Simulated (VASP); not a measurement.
# Co (P6_3/mmc) in VASP: notebook

Runs on Co. Level: PBE. Tasks: single point.

Program: VASP 6.6.1. These are calculated values, not measurements. Logs are shortened: lines on timing, memory, paths and dates and some standing lists are left out, and cuts for length are marked.

## Step 1: The cell of the first run

It takes space group P6_3/mmc (No. 194, hexagonal). Conventional cell: a = 2.458 Å, b = 2.458 Å, c = 3.961 Å, α = 90.00°, β = 90.00°, γ = 120.00°. Within 3.2 Å of Co (site symmetry -6m2) lie 12 Co at 2.44 to 2.46 Å.

## Step 2: Single point, PBE

File INCAR:

```
SYSTEM = Co
PREC     = Accurate       ! precision mode
ENCUT    = 520            ! plane-wave cutoff, eV
EDIFF    = 1E-7           ! SCF threshold, eV
ISMEAR   = -1             ! smearing method
SIGMA    = 0.1            ! smearing width, eV
LREAL    = .FALSE.        ! projectors in reciprocal space
LASPH    = .TRUE.         ! aspherical terms in the spheres
NELM     = 80             ! most SCF steps
ALGO     = Normal         ! electronic algorithm
ISIF     = 2              ! what is computed and relaxed
LWAVE    = .FALSE.        ! write WAVECAR
LCHARG   = .FALSE.        ! write CHGCAR
GGA      = PE             ! functional
NBANDS   = 16             ! bands
```

File KPOINTS:

```
Automatic mesh
0
G
  16 16 9
  0 0 0
```

File POSCAR:

```
Co
1.0
    2.4583936733      0.0000000000      0.0000000000
   -1.2291968366      2.1290313736      0.0000000000
    0.0000000000      0.0000000000      3.9606917934
Co
2
Direct
    0.3333333333      0.6666666667      0.2500000000
    0.6666666667      0.3333333333      0.7500000000
```

Potentials or basis: VASP PAW PBE potentials, release 64 (Co).

Command:

```sh
$ cat potpaw_PBE.64/Co/POTCAR > POTCAR
$ mpirun -np 1 vasp_std > vasp.out
```

OUTCAR:

```text
SYSTEM = Co
   PREC = Accurate
   ENCUT = 520
   EDIFF = 1E-7
   ISMEAR = -1
   LREAL = .FALSE.
   LASPH = .TRUE.
   NELM = 80
   ISIF = 2
   GGA = PE

 ion  position               nearest neighbor table
   1  0.333  0.667  0.250-   2 2.44   2 2.44   2 2.44   2 2.44   2 2.44   2 2.44
   2  0.667  0.333  0.750-   1 2.44   1 2.44   1 2.44   1 2.44   1 2.44   1 2.44

  LATTYP: Found a hexagonal cell.
 ALAT       =     2.4583936733
 C/A-ratio  =     1.6110893208

  Lattice vectors:

 A1 = (   2.4583936733,   0.0000000000,   0.0000000000)
 A2 = (  -1.2291968366,   2.1290313736,   0.0000000000)
 A3 = (   0.0000000000,   0.0000000000,   3.9606917934)

Analysis of symmetry for initial positions (statically):
=====================================================================
 Subroutine PRICEL returns:
 Original cell was already a primitive cell.

 Routine SETGRP: Setting up the symmetry group for a
 hexagonal supercell.

 Subroutine GETGRP returns: Found 24 space group operations
 (whereof 12 operations were pure point group operations)
 out of a pool of 24 trial point group operations.

The static configuration has the point symmetry D_3d.
 The point group associated with its full space group is D_6h.

Analysis of symmetry for dynamics (positions and initial velocities):
=====================================================================
 Subroutine PRICEL returns:
 Original cell was already a primitive cell.

 Routine SETGRP: Setting up the symmetry group for a
 hexagonal supercell.

 Subroutine GETGRP returns: Found 24 space group operations
 (whereof 12 operations were pure point group operations)
 out of a pool of 24 trial point group operations.

The dynamic configuration has the point symmetry D_3d.
 The point group associated with its full space group is D_6h.

 Subroutine INISYM returns: Found 24 space group operations
 (whereof 12 operations are pure point group operations),
 and found     1 'primitive' translations

----------------------------------------------------------------------------------------

                                     Primitive cell

  volume of cell :      20.7302

  direct lattice vectors                    reciprocal lattice vectors
     2.458393673  0.000000000  0.000000000     0.406769677  0.234848582  0.000000000
[... 77 lines left out ...]
   PREC   = accura    normal or accurate (medium, high low for compatibility)
   ISTART =      0    job   : 0-new  1-cont  2-samecut
   ICHARG =      2    charge: 1-file 2-atom 10-const
   ISPIN  =      1    spin polarized calculation?
   LNONCOLLINEAR =      F non collinear calculations
   LSORBIT =      F    spin-orbit coupling
   LASPH  =      T    aspherical Exc in radial PAW
   ENCUT  =  520.0 eV  38.22 Ry    6.18 a.u.   4.57  4.57  7.36*2*pi/ulx,y,z
   NELM   =     80;   NELMIN=  2; NELMDL= -5     # of ELM steps
   EDIFF  = 0.1E-06   stopping-criterion for ELM
   LREAL  =      F    real-space projection
   EDIFFG = 0.1E-05   stopping-criterion for IOM
   NSW    =      0    number of steps for IOM
   IBRION =     -1    ionic relax: 0-MD 1-quasi-New 2-CG
   NFREE  =      0    steps in history (QN), initial steepest desc. (CG)
   ISIF   =      2    stress and relaxation
   ISYM   =      2    0-nonsym 1-usesym 2-fastsym
   POTIM  = 0.5000    time-step for ionic-motion
   TEBEG  =    0.0;   TEEND  =   0.0 temperature during run
   PSTRESS=    0.0 pullay stress
   NELECT =      18.0000    total number of electrons
   NUPDOWN=      -1.0000    fix difference up-down
   EMIN   =  10.00;   EMAX   =-10.00  energy-range for DOS
   EFERMI =   0.00;   METHOD = LEGACY
   ISMEAR =    -1;   SIGMA  =   0.10  broadening in eV -4-tet -1-fermi 0-gaus
   EFERMI_NEDOS =   21; number of points for ismear=-14 and -15
   IALGO  =     38    algorithm
   IMIX   =      4    mixing-type and parameters
     AMIX     =   0.40;   BMIX     =  1.00
     AMIX_MAG =   1.60;   BMIX_MAG =  1.00
  volume/ion in A,a.u.               =      10.37        69.95
  Fermi-wavevector in a.u.,A,eV,Ry     =   1.561819  2.951411 33.188418  2.439280
  Thomas-Fermi vector in A             =   2.664829
   LORBIT       =      0    0 simple, 1 ext, 2 COOP (PROOUT), +10 PAW based schemes
   GGA     = PE    functional components
   LHFCALC =     F    Hartree Fock is set to
   AEXX    =    0.0000 exact exchange contribution
   IVDW    =     0    specifies the selected vdW correction
   LEPSILON=     F    determine dielectric tensor
   LRPA    =     F    only Hartree local field effects (RPA)
 non-spin polarized calculation
  energy-cutoff  :      520.00
  volume of cell :       20.73
 maximum number of plane-waves:       573
   NGX =  9   NGY =  9   NGZ = 15

 number of electron      17.9999975 magnetization

 Free energy of the ion-electron system (eV)
  ---------------------------------------------------
  ext. energy  EPLUGINS =         0.00000000
  ---------------------------------------------------
  free energy    TOTEN  =       -13.73101006 eV

  energy without entropy =      -13.55161030  energy(sigma->0) =      -13.64131018

 E-fermi :  10.8564     XC(G=0): -13.6920

 val. band max:       10.8488431786   @ k =   0.1875   0.1250   0.4444
 cond. band min:      10.8572480233   @ k =   0.0000   0.0000   0.3333
 fundamental gap:      0.0084048447
 Fermi energy:        10.8564311787

 k-point     1 :       0.0000    0.0000    0.0000
  band No.  band energies     occupation
      1       1.7302      2.00000
      2       5.9926      2.00000
      3       8.9627      2.00000
      4       8.9839      2.00000
      5       8.9839      2.00000
      6       9.3487      2.00000
[... 433 lines left out ...]
      3       7.2587      2.00000
      4       7.6113      2.00000
      5       8.6265      2.00000
      6       9.2136      2.00000
[... 8 lines left out ...]
     15      22.6221      0.00000
     16      28.7181      0.00000

 [... further k-points ...]
[... 5 lines left out ...]
  --------------------------------------------------------------------------------------
  -------------------------------------------------------------------------------------
  Total       -0.1047963     -0.1047963     -0.1109483     -0.0000000     -0.0000000      0.0000000
  in kB       -8.0993854     -8.0993854     -8.5748563     -0.0000000     -0.0000000      0.0000000
  external PRESSURE =      -8.2578757 kB  Pullay stress =       0.0000000 kB

 VOLUME and BASIS-vectors are now :
 -----------------------------------------------------------------------------
  energy-cutoff  :      520.00
  volume of cell :       20.73
      direct lattice vectors                 reciprocal lattice vectors
     2.458393673  0.000000000  0.000000000     0.406769677  0.234848582  0.000000000
    -1.229196837  2.129031374  0.000000000     0.000000000  0.469697165  0.000000000
     0.000000000  0.000000000  3.960691793     0.000000000  0.000000000  0.252481145

 POSITION                                       TOTAL-FORCE (eV/Angst)
 -----------------------------------------------------------------------------------
     -0.00000      1.41935      0.99017         0.000000     -0.000000      0.000000
      1.22920      0.70968      2.97052        -0.000000      0.000000      0.000000
 -----------------------------------------------------------------------------------
    total drift:                               -0.000000     -0.000000     -0.000000

  FREE ENERGIE OF THE ION-ELECTRON SYSTEM (eV)
  ---------------------------------------------------
  free  energy   TOTEN  =       -13.7310100601 eV

  energy  without entropy=      -13.5516103016  energy(sigma->0) =      -13.64131018
```

Run time: 34 s. Hardware: 1 thread of Intel Xeon Platinum 8259CL at 2.50GHz (Skylake/Cascade Lake), shared host; peak memory 0.16 GiB.

Results:

| Property | Result |
| --- | --- |
| Free energy | -13.7310 eV |
| Pressure | -0.8 GPa |
| Band gap on the k mesh | zero (band 9 reaches 11.23 eV, above the bottom of band 10 at 9.70 eV) |

Caveat: the run has no spin polarisation. Spin polarisation is off, so any magnetic state and its effect on volume and gap are missing.

## Step 3: Single point, PBE

File INCAR:

```
SYSTEM = Co
ALGO = Normal
EDIFF = 1E-6
ENCUT = 520
GGA = PE
ISIF = 2
ISMEAR = -1
LASPH = .True.
LCHARG = .False.
LREAL = .False.
LWAVE = .False.
NBANDS = 16
NELM = 100
PREC = Accurate
SIGMA = 0.1
```

File KPOINTS:

```
k-points
0
Gamma
  21 21 12
  0 0 0
```

POSCAR is that of step 2.

Potentials or basis: VASP PAW PBE potentials, release 64 (Co).

Command:

```sh
$ cat potpaw_PBE.64/Co/POTCAR > POTCAR
$ mpirun -np 1 vasp_std > vasp.out
```

It took 66 s on 1 thread of Intel Xeon Platinum 8259CL at 2.50GHz (Skylake/Cascade Lake), shared host; peak memory 0.2 GiB.

Results (log left out):

- Free energy: -13.7306 eV
- Pressure: -0.7 GPa
- Band gap on the k mesh: zero (band 9 reaches 11.23 eV, above the bottom of band 10 at 9.66 eV)

Stress tensor (GPa, compression positive):
```
-0.69  0.00  0.00
 0.00 -0.69  0.00
 0.00  0.00 -0.77
```

Levels at points of the mesh, in eV from the Fermi level:
```tsv
k point	band 5	band 6	band 7	band 8	band 9	band 10	band 11	band 12	band 13	band 14
(0.00, 0.00, 0.00)	-1.87	-1.51	-1.51	-1.13	-1.13	-0.03	0.11	0.11	7.31	22.24
(0.00, 0.00, 0.50)	-1.95	-1.95	-1.95	-1.95	-0.23	-0.23	-0.23	-0.23	15.88	15.88
```

Caveat: the run has no spin polarisation. Spin polarisation is off, so any magnetic state and its effect on volume and gap are missing.
